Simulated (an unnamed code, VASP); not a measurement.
Fe3N: VASP beside the unnamed code

INCAR

```
SYSTEM = Fe3N
PREC = Accurate
ENCUT = 600
EDIFF = 1E-6
ISMEAR = 0
SIGMA = 0.05
LREAL = .FALSE.
LASPH = .TRUE.
NELM = 120
ALGO = Normal
ISIF = 2
LWAVE = .FALSE.
LCHARG = .FALSE.
GGA = CA
NBANDS = 39
GGA_COMPAT = .FALSE.
```

Contents of KPOINTS:

```
Automatic mesh
0
G
  5 5 5
  0 0 0
```

Contents of POSCAR:

```
Fe3N
1.0
    4.7160018200      0.0000000000      0.0000000000
   -2.3580009100      4.0841773800      0.0000000000
    0.0000000000      0.0000000000      4.3940000000
Fe N
6 2
Direct
    0.0000000000      0.6665500000      0.0000000000
    0.3334500000      0.3334500000      0.0000000000
    0.6665500000      0.0000000000      0.0000000000
    0.3334500000      0.0000000000      0.5000000000
    0.6665500000      0.6665500000      0.5000000000
    0.0000000000      0.3334500000      0.5000000000
    0.3333333300      0.6666666700      0.2500000000
    0.6666666700      0.3333333300      0.7500000000
```

Input for the unnamed code:

```yaml
crystal:
  lattice:
    - [4.71600182, 0.0, 0.0]
    - [-2.35800091, 4.08417738, 0.0]
    - [0.0, 0.0, 4.394]
  atoms:
    - { symbol: Fe, position: [0.0, 0.66655, 0.0] }
    - { symbol: Fe, position: [0.33345, 0.33345, 0.0] }
    - { symbol: Fe, position: [0.66655, 0.0, 0.0] }
    - { symbol: Fe, position: [0.33345, 0.0, 0.5] }
    - { symbol: Fe, position: [0.66655, 0.66655, 0.5] }
    - { symbol: Fe, position: [0.0, 0.33345, 0.5] }
    - { symbol: "N", position: [0.33333333, 0.66666667, 0.25] }
    - { symbol: "N", position: [0.66666667, 0.33333333, 0.75] }
hamiltonian:
  xc: lda
  pseudopotentials: { kind: paw }
basis:
  ecutwfc: 420
kpoints:
  mp_grid: { grid: [5, 5, 5] }
scf:
  occupations: { method: gaussian, width: 0.05 }
  lower_state_search: "off"
  algorithm: density_mixing
  max_iter: 60
  mixing: { algorithm: anderson, ndim: 1, beta: 1.0, preconditioner: kerker }
  convergence: { dm_fallback: { after: 20 } }
output:
  forces: true
  stress: true
```

Alike in both runs: task single point; functional LDA; k mesh 5 × 5 × 5; occupations gaussian, width 0.05 eV; no spin polarisation.

|  | VASP | unnamed code |
| --- | --- | --- |
| version | VASP 6.6.1 | unnamed code |
| potentials or method | VASP PAW LDA potentials, release 64 (Fe, N) | PAW, plane waves, scalar-relativistic |
| plane-wave cutoff (eV) | 600 | 420 |
| valence electrons in the cell | 58 | 106 |

|  | VASP | unnamed code | unnamed code less VASP |
| --- | --- | --- | --- |
| rms of the force components (eV/Å) | 0.091 | 0.116 | +0.0256 |

LDA's correlation is that of Perdew and Zunger in VASP and of Perdew and Wang (1992) in the unnamed code. Atom by atom the forces differ by 0.026 eV/Å (rms over components). VASP's potentials hold 58 valence electrons a cell and the unnamed code's 106, so a difference there can come from the potentials and not from the codes. The unnamed code's warnings: dm fallback engaged.

Time and hardware:

- unnamed code: 40 s of wall time on 2 threads of an Intel Xeon 6975P-C (Granite Rapids), started by `dft run input.yaml --threads 2 --pin off --max-ram 5120MiB --backend cpu --events-out ev --progress --plain --runs-dir out`.

Each time is that of a single run on a host shared with other jobs, which can slow it. A time includes anything else that the run computed. The unnamed code was a development build.
